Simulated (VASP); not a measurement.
# FeO: single point with PBE+U

FeO:

```
Fe O
1.0
     1.61350    0.93155    2.53803
    -1.61350    0.93155    2.53803
     0.00000   -1.86311    2.53803
Fe O
1 1
Cartesian
  0.0000 0.0000 0.0000
  0.0000 0.0000 3.8070
```

| Quantity | Value |
| --- | --- |
| Program | VASP 6.6.1 |
| Task | single point |
| Functional | PBE |
| Potentials or basis | VASP PAW PBE potentials, release 64 (Fe_sv, O) |
| Cutoff | 700 eV |
| k mesh | 12 × 12 × 12 |
| Occupations | gaussian, width 0.02 eV |
| Spin | collinear spin, ferromagnetic start |
| Starting moments | [3.9, 0.17] μB |
| Hubbard terms | Fe d U = 5.3 eV |
| Dipole correction | no |
| Further INCAR settings | ALGO = Normal; EDIFF = 1e-06; NBANDS = 22 |

```json
{"Pressure": "-17.8 GPa", "Band gap on the k mesh": "zero (filled and empty bands overlap)", "Net moment": "4.03 μB per cell", "Site moments": "Fe +3.73; O +0.18 μB", "Valence electrons inside the program's atomic spheres": "Fe 13.55; O 4.95"}
```

Stress tensor (GPa, compression positive):
```
-18.78   0.00   0.00
  0.00 -18.78   0.00
  0.00   0.00 -15.88
```

Levels at points of the mesh, in eV from the Fermi level:
Spin up:
```
           k point  band 11  band 12  band 13  band 14  band 15  band 16
(0.00, 0.00, 0.00)    -4.03    -4.03    -3.82    -1.39    14.01    14.28
(0.50, 0.00, 0.00)    -5.33    -2.45    -2.44     2.94     6.32    10.61
(0.50, 0.50, 0.00)    -6.21    -5.12    -4.89     3.37     7.16     8.71
(0.50, 0.50, 0.50)    -5.16    -2.46    -2.46     2.74     6.81    10.18
```
Spin down:
```tsv
k point	band 6	band 7	band 8	band 9	band 10	band 11	band 12	band 13
(0.00, 0.00, 0.00)	-3.71	-3.71	-3.50	-0.89	-0.62	-0.62	-0.35	1.31
(0.50, 0.00, 0.00)	-7.87	-4.95	-4.75	0.36	0.37	0.59	3.17	3.20
(0.50, 0.50, 0.00)	-6.89	-4.80	-4.56	-1.84	0.74	0.75	1.83	1.87
(0.50, 0.50, 0.50)	-7.71	-5.03	-5.03	0.49	0.49	0.53	2.96	3.27
```

Eigenvalues of the final occupation matrices:
```tsv
site	spin	trace	eigenvalues
site 1 d	1	4.60	0.91 0.91 0.91 0.93 0.93
site 1 d	2	0.89	0.06 0.06 0.26 0.26 0.26
```

Wall time 4.2 min on 1 thread of Intel(R) Xeon(R) Platinum 8488C (Sapphire Rapids), with other jobs on the host, peak memory 0.33 GiB.

Caveat: the cell stands under tension; a cell with one magnetic atom can't hold antiferromagnetic order, which such compounds often take. The state reached can hang on the start; a lower one may exist.
